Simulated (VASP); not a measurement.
BAs, 4 atoms in the cell. Symmetry: Fm-3m, No. 225, cubic system. Conventional cell: a = 4.614 Å, b = 4.614 Å, c = 4.614 Å, α = 90.00°, β = 90.00°, γ = 90.00°. B (site symmetry m-3m) has 6 As at 2.31 Å within 3.0 Å. As (site symmetry m-3m) has 6 B at 2.31 Å within 3.0 Å. 

| Quantity | Value |
| --- | --- |
| Program | VASP 6.6.1 |
| Task | single point |
| Functional | PBE |
| Potentials or basis | VASP PAW PBE potentials, release 64 (B, As) |
| Cutoff | 500 eV |
| k mesh | 8 × 8 × 8 |
| Occupations | gaussian, width 0.2 eV |
| Spin | no spin polarisation |
| Dipole correction | no |
| Further INCAR settings | ALGO = Normal; EDIFF = 1e-06; NBANDS = 16 |

Potentials or basis: VASP PAW PBE potentials, release 64 (B, As).

Command:

```console
$ cat potpaw_PBE.64/B/POTCAR potpaw_PBE.64/As/POTCAR > POTCAR
$ mpirun -np 1 vasp_std > vasp.out
```

Hardware: 1 thread of Intel(R) Xeon(R) 6975P-C (Granite Rapids), with other jobs on the host.

Task: How long does it take, and how much memory?

Result: Wall time 15 s on 1 thread of Intel(R) Xeon(R) 6975P-C (Granite Rapids), on a shared host, peak memory 0.18 GiB. Counts: scf iterations 12, k points 65.
